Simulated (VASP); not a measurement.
# MgZn15O15 (a cell with a defect) in VASP: single point with PBE

Aim: the single point of MgZn15O15 (a cell with a defect) with PBE.

Program: VASP 6.6.1. These are calculated values, not measurements. Logs are shortened: lines on timing, memory, paths and dates and some standing lists are left out, and cuts for length are marked.

**1. The cell of the first run**

The cell holds a defect, 31 atoms: a = 6.560 Å, b = 6.560 Å, c = 10.588 Å, α = 90.00°, β = 90.00°, γ = 120.00°.

**2. Single point, PBE**

Contents of INCAR:

```
SYSTEM = MgZn15O15
  ALGO = Normal
  EDIFF = 1E-6
  ENCUT = 520
  GGA = PE
  GGA_COMPAT = .FALSE.
  ISIF = 2
  ISMEAR = -1
  LASPH = .TRUE.
  LCHARG = .FALSE.
  LREAL = Auto
  LWAVE = .FALSE.
  NBANDS = 157
  NELM = 120
  PREC = Accurate
  SIGMA = 0.01
```

Contents of KPOINTS:

```
k-points
0
G
  1 1 1
  0 0 0
```

Contents of POSCAR:

```
MgZn15O15
1.0
    6.5598299800      0.0000000000      0.0000000000
   -3.2799149900      5.6809794100      0.0000000000
    0.0000000000      0.0000000000     10.5880969600
Zn O Mg
15 15 1
Direct
    0.3032963307      0.1645589488      0.2371684930
    0.1446707841      0.3274623733     -0.0118722940
    0.3172666326      0.1600093812      0.7434409630
    0.1951838466      0.3495175491      0.5023710134
    0.3266666237      0.6689897508      0.2478159210
    0.1555546005      0.8249792266     -0.0034752232
    0.3278303343      0.6601833468      0.7534889442
    0.2061010627      0.8551565935      0.5161569658
    0.8233531256      0.1610092088      0.2474493773
    0.6473242285      0.3145697020     -0.0221837787
    0.8004767374      0.1633128609      0.7261336980
    0.8317895670      0.6793274049      0.2553713864
    0.6562804465      0.8319813643     -0.0031512745
    0.8229611714      0.6671381335      0.7573187165
    0.6899935304      0.8418319545      0.5020625538
    0.1490270872      0.3358588128      0.1752924068
    0.3164257818      0.1599335140      0.9327191692
    0.1506566410      0.3311756414      0.6876500118
    0.3497284739      0.6776938838      0.4369431086
    0.1584961292      0.8358057048      0.1831855155
    0.3250101579      0.6635459712      0.9394709019
    0.1436758134      0.8121515089      0.7025061282
    0.8785147149      0.1670287694      0.4345145324
    0.6315145257      0.3230638359      0.2798737121
    0.8134871911      0.1584232110      0.9172925065
    0.5674206131      0.2170488416      0.6226665684
    0.8830223056      0.7037719575      0.4455865882
    0.6619649106      0.8334881467      0.1833722346
    0.8146144632      0.6487596124      0.9453517509
    0.6587957981      0.8156618191      0.6894348463
    0.7184618388      0.3553209498      0.4643182829
```

Potentials or basis: VASP PAW PBE potentials, release 64 (Zn, O, Mg).

Launch:

```bash
> cat potpaw_PBE.64/Zn/POTCAR potpaw_PBE.64/O/POTCAR potpaw_PBE.64/Mg/POTCAR > POTCAR
> mpirun -np 1 vasp_gam > vasp.out
```

OUTCAR:

```text
SYSTEM = MgZn15O15
   EDIFF = 1E-6
   ENCUT = 520
   GGA = PE
   ISIF = 2
   ISMEAR = -1
   LASPH = .TRUE.
   LREAL = Auto
   NELM = 120
   PREC = Accurate

 ion  position               nearest neighbor table
   1  0.303  0.165  0.237-  24 1.92  20 1.96  16 1.96
   2  0.145  0.327  0.988-  21 1.98  16 1.98  17 2.01  25 2.03
   3  0.317  0.160  0.743-  26 1.96  17 2.00  18 2.01  22 2.02   8 2.98
   4  0.195  0.350  0.502-  23 1.94  18 1.98  19 1.99  31 3.17
   5  0.327  0.669  0.248-  19 2.01  20 2.02  28 2.02  16 2.04
   6  0.156  0.825  0.997-  21 1.97  20 1.98  29 2.01  17 2.02
   7  0.328  0.660  0.753-  21 1.97  22 1.99  18 2.00  30 2.00
   8  0.206  0.855  0.516-  27 1.98  22 2.01  19 2.01   3 2.98  31 3.29
   9  0.823  0.161  0.247-  28 1.98  16 2.00  23 2.01  24 2.04  31 2.87
  10  0.647  0.315  0.978-  29 1.93  25 1.94  17 1.94
  11  0.800  0.163  0.726-  30 2.02  25 2.03  18 2.03  26 2.05  15 3.01  31 3.20
  12  0.832  0.679  0.255-  28 1.99  20 2.01  27 2.03  24 2.05  31 2.90
  13  0.656  0.832  0.997-  28 1.98  21 1.98  29 2.02  25 2.04
  14  0.823  0.667  0.757-  22 1.91  30 1.92  29 1.99
  15  0.690  0.842  0.502-  27 1.98  23 1.99  30 1.99  19 2.05  11 3.01  31 3.30  31 3.31
  16  0.149  0.336  0.175-   1 1.96   2 1.98   9 2.00   5 2.04
  17  0.316  0.160  0.933-  10 1.94   3 2.00   2 2.01   6 2.02
  18  0.151  0.331  0.688-   4 1.98   7 2.00   3 2.01  11 2.03
  19  0.350  0.678  0.437-   4 1.99   5 2.01   8 2.01  15 2.05
  20  0.158  0.836  0.183-   1 1.96   6 1.98  12 2.01   5 2.02
  21  0.325  0.664  0.939-   7 1.97   6 1.97  13 1.98   2 1.98
  22  0.144  0.812  0.703-  14 1.91   7 1.99   8 2.01   3 2.02
  23  0.879  0.167  0.435-   4 1.94  15 1.99  31 2.01   9 2.01
  24  0.632  0.323  0.280-   1 1.92  31 2.02   9 2.04  12 2.05
  25  0.813  0.158  0.917-  10 1.94   2 2.03  11 2.03  13 2.04
  26  0.567  0.217  0.623-  31 1.93   3 1.96  11 2.05
  27  0.883  0.704  0.446-  15 1.98   8 1.98  31 1.99  12 2.03
  28  0.662  0.833  0.183-  13 1.98   9 1.98  12 1.99   5 2.02
  29  0.815  0.649  0.945-  10 1.93  14 1.99   6 2.01  13 2.02
  30  0.659  0.816  0.689-  14 1.92  15 1.99   7 2.00  11 2.02
  31  0.718  0.355  0.464-  26 1.93  27 1.99  23 2.01  24 2.02   9 2.87  12 2.90   4 3.17  11 3.20
                             8 3.29  15 3.30  15 3.31

  LATTYP: Found a hexagonal cell.
 ALAT       =     6.5598299800
 C/A-ratio  =     1.6140810040

  Lattice vectors:

 A1 = (   6.5598299800,   0.0000000000,   0.0000000000)
 A2 = (  -3.2799149900,   5.6809794100,   0.0000000000)
 A3 = (   0.0000000000,   0.0000000000,  10.5880969600)

Analysis of symmetry for initial positions (statically):
=====================================================================
 Subroutine PRICEL returns:
 Original cell was already a primitive cell.

 Routine SETGRP: Setting up the symmetry group for a
 hexagonal supercell.

 Subroutine GETGRP returns: Found  1 space group operations
 (whereof  1 operations were pure point group operations)
 out of a pool of 24 trial point group operations.

The static configuration has the point symmetry C_1 .

Analysis of symmetry for dynamics (positions and initial velocities):
=====================================================================
 Subroutine PRICEL returns:
 Original cell was already a primitive cell.

 Routine SETGRP: Setting up the symmetry group for a
 hexagonal supercell.

 Subroutine GETGRP returns: Found  1 space group operations
 (whereof  1 operations were pure point group operations)
 out of a pool of 24 trial point group operations.

The dynamic configuration has the point symmetry C_1 .

 Subroutine INISYM returns: Found  1 space group operations
 (whereof  1 operations are pure point group operations),
 and found     1 'primitive' translations

----------------------------------------------------------------------------------------

                                     Primitive cell

  volume of cell :     394.5788

  direct lattice vectors                    reciprocal lattice vectors
     6.559829980  0.000000000  0.000000000     0.152442975  0.088012993  0.000000000
    -3.279914990  5.680979410  0.000000000     0.000000000  0.176025986  0.000000000
     0.000000000  0.000000000 10.588096960     0.000000000  0.000000000  0.094445678

  length of vectors
     6.559829980  6.559829982 10.588096960     0.176025986  0.176025986  0.094445678

  position of ions in fractional coordinates (direct lattice)
     0.303296331  0.164558949  0.237168493
     0.144670784  0.327462373  0.988127706
     0.317266633  0.160009381  0.743440963
     0.195183847  0.349517549  0.502371013
     0.326666624  0.668989751  0.247815921
     0.155554600  0.824979227  0.996524777
[... 23 lines left out ...]
     0.658795798  0.815661819  0.689434846
     0.718461839  0.355320950  0.464318283

  ion indices of the primitive-cell ions
   primitive index   ion index
                 1           1
                 2           2
                 3           3
                 4           4
                 5           5
                 6           6
[... 23 lines left out ...]
                30          30
                31          31

----------------------------------------------------------------------------------------

 KPOINTS: k-points

Automatic generation of k-mesh.
 Grid dimensions read from file:
 generate k-points for:    1    1    1

 Generating k-lattice:

  Cartesian coordinates                     Fractional coordinates (reciprocal lattice)
     0.152442975  0.088012993  0.000000000     1.000000000  0.000000000  0.000000000
     0.000000000  0.176025986  0.000000000     0.000000000  1.000000000  0.000000000
     0.000000000  0.000000000  0.094445678     0.000000000  0.000000000  1.000000000

  Length of vectors
     0.176025986  0.176025986  0.094445678

  Shift w.r.t. Gamma in fractional coordinates (k-lattice)
     0.000000000  0.000000000  0.000000000

 Subroutine IBZKPT returns following result:
 ===========================================

 Found      1 irreducible k-points:

 Following reciprocal coordinates:
            Coordinates               Weight
  0.000000  0.000000  0.000000      1.000000
   k-points           NKPTS =      1   k-points in BZ     NKDIM =      1   number of bands    NBANDS=    157
   number of dos      NEDOS =    301   number of ions     NIONS =     31
   total plane-waves  NPLWV = 200000
   dimension x,y,z NGX =    50 NGY =   50 NGZ =   80
   dimension x,y,z NGXF=   100 NGYF=  100 NGZF=  160
   ions per type =              15  15   1
   NGX,Y,Z   is equivalent  to a cutoff of  12.67, 12.67, 12.56 a.u.
   NGXF,Y,Z  is equivalent  to a cutoff of  25.34, 25.34, 25.12 a.u.
 SYSTEM =  MgZn15O15
   PREC   = accura    normal or accurate (medium, high low for compatibility)
   ISTART =      0    job   : 0-new  1-cont  2-samecut
   ICHARG =      2    charge: 1-file 2-atom 10-const
   ISPIN  =      1    spin polarized calculation?
   LNONCOLLINEAR =      F non collinear calculations
   LSORBIT =      F    spin-orbit coupling
   LASPH  =      T    aspherical Exc in radial PAW
   ENCUT  =  520.0 eV  38.22 Ry    6.18 a.u.  12.20 12.20 19.69*2*pi/ulx,y,z
   NELM   =    120;   NELMIN=  2; NELMDL= -5     # of ELM steps
   EDIFF  = 0.1E-05   stopping-criterion for ELM
   LREAL  =      T    real-space projection
   EDIFFG = 0.1E-04   stopping-criterion for IOM
   NSW    =      0    number of steps for IOM
[... 5 lines left out ...]
   TEBEG  =    0.0;   TEEND  =   0.0 temperature during run
   PSTRESS=    0.0 pullay stress
   NELECT =     272.0000    total number of electrons
   NUPDOWN=      -1.0000    fix difference up-down
   EMIN   =  10.00;   EMAX   =-10.00  energy-range for DOS
   EFERMI =   0.00;   METHOD = LEGACY
   ISMEAR =    -1;   SIGMA  =   0.01  broadening in eV -4-tet -1-fermi 0-gaus
   EFERMI_NEDOS =   21; number of points for ismear=-14 and -15
   IALGO  =     38    algorithm
   IMIX   =      4    mixing-type and parameters
     AMIX     =   0.40;   BMIX     =  1.00
     AMIX_MAG =   1.60;   BMIX_MAG =  1.00
  volume/ion in A,a.u.               =      12.73        85.90
  Fermi-wavevector in a.u.,A,eV,Ry     =   1.446172  2.732868 28.455401  2.091413
  Thomas-Fermi vector in A             =   2.564271
   LORBIT       =      0    0 simple, 1 ext, 2 COOP (PROOUT), +10 PAW based schemes
   GGA     = PE    functional components
   LHFCALC =     F    Hartree Fock is set to
   AEXX    =    0.0000 exact exchange contribution
   IVDW    =     0    specifies the selected vdW correction
   LEPSILON=     F    determine dielectric tensor
   LRPA    =     F    only Hartree local field effects (RPA)
 non-spin polarized calculation
  energy-cutoff  :      520.00
  volume of cell :      394.58
 maximum number of plane-waves:      5306
 NGX is ok and might be reduce to    50
   NGX = 25   NGY = 25   NGZ = 39

 number of electron     271.9999995 magnetization

 Free energy of the ion-electron system (eV)
  ---------------------------------------------------
  ext. energy  EPLUGINS =         0.00000000
  ---------------------------------------------------
  free energy    TOTEN  =      -132.43800427 eV

  energy without entropy =     -132.43800427  energy(sigma->0) =     -132.43800427

 E-fermi :   1.1669     XC(G=0): -10.5571

 val. band max:        0.9279903648   @ k =   0.0000   0.0000   0.0000
 cond. band min:       3.0503548387   @ k =   0.0000   0.0000   0.0000
 fundamental gap:      2.1223644739
 Fermi energy:         1.1668668978

 k-point     1 :       0.0000    0.0000    0.0000
  band No.  band energies     occupation
      1     -16.8494      2.00000
      2     -16.5845      2.00000
      3     -16.4830      2.00000
      4     -16.3251      2.00000
      5     -16.2692      2.00000
      6     -16.2364      2.00000
[... 140 lines left out ...]
    147       6.7876      0.00000
    148       6.9578      0.00000
 [bands above 148 left out]

------------------------ aborting loop because EDIFF is reached ----------------------------------------

  FORCE on cell =-STRESS in cart. coord.  units (eV):
  Direction    XX          YY          ZZ          XY          YZ          ZX
  --------------------------------------------------------------------------------------
  -------------------------------------------------------------------------------------
  Total       10.0346037      9.9601043      3.7863043     -0.1307359     -0.0242926     -0.8435317
  in kB       40.7452606     40.4427576     15.3741953     -0.5308498     -0.0986394     -3.4251396
  external PRESSURE =      32.1874045 kB  Pullay stress =       0.0000000 kB

 VOLUME and BASIS-vectors are now :
 -----------------------------------------------------------------------------
  energy-cutoff  :      520.00
  volume of cell :      394.58
      direct lattice vectors                 reciprocal lattice vectors
     6.559829980  0.000000000  0.000000000     0.152442975  0.088012993  0.000000000
    -3.279914990  5.680979410  0.000000000     0.000000000  0.176025986  0.000000000
     0.000000000  0.000000000 10.588096960     0.000000000  0.000000000  0.094445678

 POSITION                                       TOTAL-FORCE (eV/Angst)
 -----------------------------------------------------------------------------------
      1.44983      0.93486      2.51116        -0.031278     -0.013544      0.013829
     -0.12503      1.86031     10.46239        -0.016407     -0.022806     -0.015976
      1.55640      0.90901      7.87163        -0.031361      0.012772      0.014878
      0.13398      1.98560      5.31915         0.052433     -0.001229     -0.005530
     -0.05135      3.80052      2.62390         0.000342     -0.006842     -0.001791
     -1.68545      4.68669     10.55130        -0.019745      0.004031     -0.014866
[... 23 lines left out ...]
      1.64629      4.63376      7.29980        -0.019007     -0.018452     -0.006843
      3.54757      2.01857      4.91625        -0.025931     -0.002312      0.008315
 -----------------------------------------------------------------------------------
    total drift:                                0.004372      0.009066     -0.001656

  FREE ENERGIE OF THE ION-ELECTRON SYSTEM (eV)
  ---------------------------------------------------
  free  energy   TOTEN  =      -132.4380042652 eV

  energy  without entropy=     -132.4380042652  energy(sigma->0) =     -132.43800427
```

Run time: 2.1 min. Hardware: 1 thread of Intel Xeon 8481C, shared host; peak memory 0.47 GiB.

What came out:

| Property | Result |
| --- | --- |
| Free energy | -132.4380 eV |
| Pressure | 3.2 GPa |
| Largest force | 0.112 eV/Å |
| Band gap on the k mesh | 2.12 eV |

Forces in eV/Å, atoms in the order of the input:
```
Zn  -0.031 -0.014  0.014
Zn  -0.016 -0.023 -0.016
Zn  -0.031  0.013  0.015
Zn   0.052 -0.001 -0.006
Zn   0.000 -0.007 -0.002
Zn  -0.020  0.004 -0.015
Zn   0.000 -0.007 -0.013
Zn   0.010  0.054 -0.003
Zn   0.007  0.002 -0.024
Zn   0.000 -0.008  0.065
Zn  -0.008  0.028  0.002
Zn  -0.002  0.008 -0.009
Zn   0.010  0.017 -0.007
Zn   0.009 -0.063 -0.002
Zn  -0.009 -0.005  0.001
O   -0.003  0.014  0.008
O   -0.025 -0.018  0.008
O    0.006 -0.002  0.020
O    0.032  0.007 -0.005
O   -0.001 -0.006  0.000
O    0.008  0.004  0.006
O    0.006 -0.002  0.012
O   -0.052  0.003  0.011
O    0.017  0.023  0.031
O    0.040 -0.016 -0.010
O    0.039  0.050 -0.092
O   -0.005 -0.064  0.012
O    0.003 -0.007  0.000
O    0.006  0.035 -0.004
O   -0.019 -0.018 -0.007
Mg  -0.026 -0.002  0.008
```

Stress tensor (GPa, compression positive):
```
 4.07 -0.05 -0.34
-0.05  4.04 -0.01
-0.34 -0.01  1.54
```

Caveat: the k points lie up to 1.11 Å⁻¹ apart.
